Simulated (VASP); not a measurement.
# ZrS (Fm-3m) in VASP: a series of runs, part 2 of 2

VASP 6.6.1. The steps go on from the part before.

## (5) Relaxation of cell and atoms, LDA

This run uses another cell than the first one, of 18.09 Å³/atom.

The input, INCAR:

```
SYSTEM = ZrS
  ALGO = Normal
  EDIFF = 1E-7
  EDIFFG = -0.005
  ENCUT = 500
  GGA_COMPAT = .False.
  IBRION = 2
  ISIF = 3
  ISMEAR = -1
  LASPH = .True.
  LCHARG = .False.
  LREAL = .False.
  LWAVE = .False.
  NELM = 120
  NELMIN = 4
  NSW = 80
  PREC = Accurate
  SIGMA = 0.1
```

The input, KPOINTS:

```
k-points
0
Gamma
  13 13 13
  0 0 0
```

The input, POSCAR:

```
ZrS
1.0
    0.0000000000      2.6250000000      2.6250000000
    2.6250000000      0.0000000000      2.6250000000
    2.6250000000      2.6250000000      0.0000000000
Zr S
1 1
Direct
    0.0000000000      0.0000000000      0.0000000000
    0.5000000000      0.5000000000      0.5000000000
```

Potentials or basis: VASP PAW LDA potentials, release 64 (Zr_sv, S).

The run is started by

```sh
$ cat potpaw_LDA.64/Zr_sv/POTCAR potpaw_LDA.64/S/POTCAR > POTCAR
$ mpirun -np 1 vasp_std > vasp.out
```

OUTCAR:

```text
SYSTEM = ZrS
   EDIFF = 1E-7
   EDIFFG = -0.005
   ENCUT = 500
   IBRION = 2
   ISIF = 3
   ISMEAR = -1
   LASPH = .True.
   LREAL = .False.
   NELM = 120
   NELMIN = 4
   NSW = 80
   PREC = Accurate

 ion  position               nearest neighbor table
   1  0.000  0.000  0.000-   2 2.62   2 2.62   2 2.62   2 2.62   2 2.62   2 2.62
   2  0.500  0.500  0.500-   1 2.62   1 2.62   1 2.62   1 2.62   1 2.62   1 2.62

  LATTYP: Found a face centered cubic cell.
 ALAT       =     5.2500000000

  Lattice vectors:

 A1 = (   0.0000000000,   2.6250000000,   2.6250000000)
 A2 = (   2.6250000000,   0.0000000000,   2.6250000000)
 A3 = (   2.6250000000,   2.6250000000,   0.0000000000)

Analysis of symmetry for initial positions (statically):
=====================================================================
 Subroutine PRICEL returns:
 Original cell was already a primitive cell.

 Routine SETGRP: Setting up the symmetry group for a
 face centered cubic supercell.

 Subroutine GETGRP returns: Found 48 space group operations
 (whereof 48 operations were pure point group operations)
 out of a pool of 48 trial point group operations.

The static configuration has the point symmetry O_h .

Analysis of symmetry for dynamics (positions and initial velocities):
=====================================================================
 Subroutine PRICEL returns:
 Original cell was already a primitive cell.

 Routine SETGRP: Setting up the symmetry group for a
 face centered cubic supercell.
[... 265 lines left out ...]
  ext. energy  EPLUGINS =         0.00000000
  ---------------------------------------------------
  free energy    TOTEN  =       -17.18589372 eV

  energy without entropy =      -17.14858330  energy(sigma->0) =      -17.16723851

 E-fermi :  11.3395     XC(G=0): -11.8477

 val. band max:       11.3139482960   @ k =   0.1538   0.1538   0.0000
 cond. band min:      11.3475255323   @ k =  -0.2308   0.3077   0.0769
 fundamental gap:      0.0335772362
 Fermi energy:        11.3394547119

 k-point     1 :       0.0000    0.0000    0.0000
  band No.  band energies     occupation
      1     -38.1975      2.00000
      2     -16.3162      2.00000
      3     -16.3162      2.00000
      4     -16.3162      2.00000
      5      -4.6774      2.00000
      6       7.8651      2.00000
      7       7.8651      2.00000
      8       7.8651      2.00000
      9       9.8466      2.00000
     10       9.8466      2.00000
     11       9.8466      2.00000
     12      10.5851      1.99894
     13      10.5851      1.99894
[... 354 lines left out ...]
  band No.  band energies     occupation
      1     -38.1593      2.00000
      2     -16.7092      2.00000
      3     -16.4006      2.00000
      4     -16.3804      2.00000
      5      -3.1686      2.00000
      6       3.6877      2.00000
      7       5.2623      2.00000
      8       5.5907      2.00000
      9      10.7900      1.99182
     10      13.0806      0.00000
     11      13.3649      0.00000
     12      14.8041      0.00000
     13      14.8607      0.00000

 [... further k-points ...]

------------------------ aborting loop because EDIFF is reached ----------------------------------------

  FORCE on cell =-STRESS in cart. coord.  units (eV):
  Direction    XX          YY          ZZ          XY          YZ          ZX
  --------------------------------------------------------------------------------------
  -------------------------------------------------------------------------------------
  Total        0.0016073      0.0016073      0.0016073      0.0000000     -0.0000000      0.0000000
  in kB        0.0759909      0.0759909      0.0759909      0.0000000     -0.0000000      0.0000000
  external PRESSURE =       0.0759909 kB  Pullay stress =       0.0000000 kB
[... 17 lines left out ...]
  FREE ENERGIE OF THE ION-ELECTRON SYSTEM (eV)
  ---------------------------------------------------
  free  energy   TOTEN  =       -17.1858937152 eV

  energy  without entropy=      -17.1485832999  energy(sigma->0) =      -17.16723851

 reached required accuracy - stopping structural energy minimisation
```

OSZICAR:

```text
N       E                     dE             d eps       ncg     rms          rms(c)
DAV:   1     0.125651756029E+03    0.12565E+03   -0.95041E+03  2184   0.130E+03
DAV:   2    -0.115032005282E+02   -0.13715E+03   -0.13298E+03  2629   0.324E+02
DAV:   3    -0.178755540730E+02   -0.63724E+01   -0.62923E+01  3474   0.630E+01
[... 39 lines left out ...]
DAV:   3    -0.171858882857E+02    0.30681E-04   -0.19812E-04  3351   0.115E-01    0.245E-02
DAV:   4    -0.171858913384E+02   -0.30527E-05   -0.52138E-06  2669   0.228E-02    0.117E-02
DAV:   5    -0.171858932350E+02   -0.18966E-05   -0.31391E-06  3126   0.114E-02    0.610E-03
DAV:   6    -0.171858937110E+02   -0.47595E-06   -0.78168E-07  3605   0.579E-03    0.103E-03
DAV:   7    -0.171858937152E+02   -0.42235E-08   -0.17688E-08  1227   0.109E-03
   4 F= -.17185894E+02 E0= -.17167239E+02  d E =-.663954E-01
```

CONTCAR:

```text
ZrS
   1.00000000000000
    -0.0000000000000000    2.5684770429675017    2.5684770429675017
     2.5684770429675012   -0.0000000000000000    2.5684770429675017
     2.5684770429675012    2.5684770429675017    0.0000000000000000
  Zr              S
     1     1
Direct
     0.0000000000000000    0.0000000000000000    1.0000000000000000
     0.5000000000000000    0.5000000000000000    0.5000000000000000

  0.00000000E+00  0.00000000E+00  0.00000000E+00
  0.00000000E+00  0.00000000E+00  0.00000000E+00
```

It took 95 s on 1 thread of Intel Xeon 8481C, shared host; peak memory 0.18 GiB.

Results:

```yaml
Free_energy: -17.1859 eV
Relaxed_volume: 16.94 Å³/atom
Relaxed_cell: a = 3.632 Å, b = 3.632 Å, c = 3.632 Å, α = 60.00°, β = 60.00°, γ = 60.00°
Space_group_after_relaxing_to_0.1_Å: Fm-3m (No. 225)
Energy_gained_by_relaxing: 33.2 meV/atom
Ionic_steps: 4
Pressure_after_relaxing: 0.0 GPa
```

The path:
| step | energy change (eV) | largest force (eV/Å) | pressure (GPa) | volume (Å³) |
| --- | --- | --- | --- | --- |
| 1 | 0.0000 | 0.0000 | -8.77 | 36.18 |
| 2 | 0.0505 | 0.0000 | 15.19 | 31.24 |
| 3 | -0.0664 | 0.0000 | -0.19 | 33.93 |
| 4 | -0.0664 | 0.0000 | 0.01 | 33.89 |

Final structure:
```cif
data_structure
_symmetry_space_group_name_H-M 'P 1'
_symmetry_Int_Tables_number 1
_cell_length_a 3.6324
_cell_length_b 3.6324
_cell_length_c 3.6324
_cell_angle_alpha 60.000
_cell_angle_beta 60.000
_cell_angle_gamma 60.000
_cell_volume 33.89
loop_
_atom_site_label
_atom_site_type_symbol
_atom_site_fract_x
_atom_site_fract_y
_atom_site_fract_z
_atom_site_occupancy
Zr1 Zr 0.00000 0.00000 0.00000 1
S1 S 0.50000 0.50000 0.50000 1
```

Caveat: the highest band is partly filled, so the run has too few bands. LDA usually gives volumes a few per cent too small.

## (6) The runs side by side

```tsv
task	level	potentials or basis	cell	gap on the mesh (eV)	pressure (GPa)
single point	BLYP+D3(BJ)	VASP PAW PBE potentials, release 64 (Zr_sv, S)	a = 3.664 Å, angles 60.0°, 2 atoms	none	0.2
single point	LDA	VASP PAW LDA potentials, release 64 (Zr_sv, S)	a = 3.630 Å, angles 60.0°, 2 atoms	none	0.3
single point	PBEsol	VASP PAW PBE potentials, release 64 (Zr_sv, S)	a = 3.653 Å, angles 60.0°, 2 atoms	none	0.2
relaxation of cell and atoms	LDA	VASP PAW LDA potentials, release 64 (Zr_sv, S)	relaxed from a = 3.712 Å, angles 60.0°, 2 atoms	-	0.0
```

Alike in all rows: no spin polarisation; k mesh 13 × 13 × 13; cutoff (eV) 500; smearing fermi-dirac 0.1 eV.

Caveats: the PAW data sets were made with another functional, which shifts forces and pressure a little (at least some runs); the dispersion term is far too large for a dense solid, which distorts pressure and volume (at least some runs); the highest band is partly filled, so the run has too few bands (at least some runs).

Absolute energies hang on the potentials; compare differences alone.

The gap in the log of VASP goes by the Fermi energy; the results here count the filled bands.